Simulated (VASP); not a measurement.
A run of VASP 6.6.1 is set up as follows.

File INCAR:

```
  PREC = Accurate
  ENCUT = 520
  EDIFF = 1E-7
  ISMEAR = -1
  SIGMA = 0.1
  LREAL = False
  LASPH = True
  NELM = 100
  ALGO = Normal
  ISIF = 2
  LWAVE = False
  LCHARG = False
  GGA = PS
  NBANDS = 32
```

KPOINTS

```
Automatic mesh
0
Gamma
  15 15 5
```

Contents of POSCAR:

```
Cd
1.0
    3.1165496781      0.0000000000      0.0000000000
   -1.5582748390      2.6990111934      0.0000000000
    0.0000000000      0.0000000000      9.9231965708
Cd
4
Direct
    1.0000000000      0.0000000000      0.0000000000
    1.0000000000      0.0000000000      0.5000000000
    0.3333333333      0.6666666667      0.2500000000
    0.6666666667      0.3333333333      0.7500000000
```

Potentials or basis: VASP PAW PBE potentials, release 64 (Cd).

Run with:

```sh
$ cat potpaw_PBE.64/Cd/POTCAR > POTCAR
$ mpirun -np 1 vasp_std > vasp.out
```

Estimate the pressure.

0.3 GPa.

What does it give for the band gap on the k mesh?

Zero (bands 24 and 25 overlap by 2.37 eV).

Stress tensor (GPa, compression positive):
```
0.23 0.00 0.00
0.00 0.23 0.00
0.00 0.00 0.43
```

Caveat: the PAW data sets were made with another functional, which shifts forces and pressure a little.

Time and hardware: the PBEsol single point behind this (4 atoms in its input) took 90 s of wall time on one MPI rank of AMD EPYC 9R45 (Zen 5). The host was shared, so the time is rough.
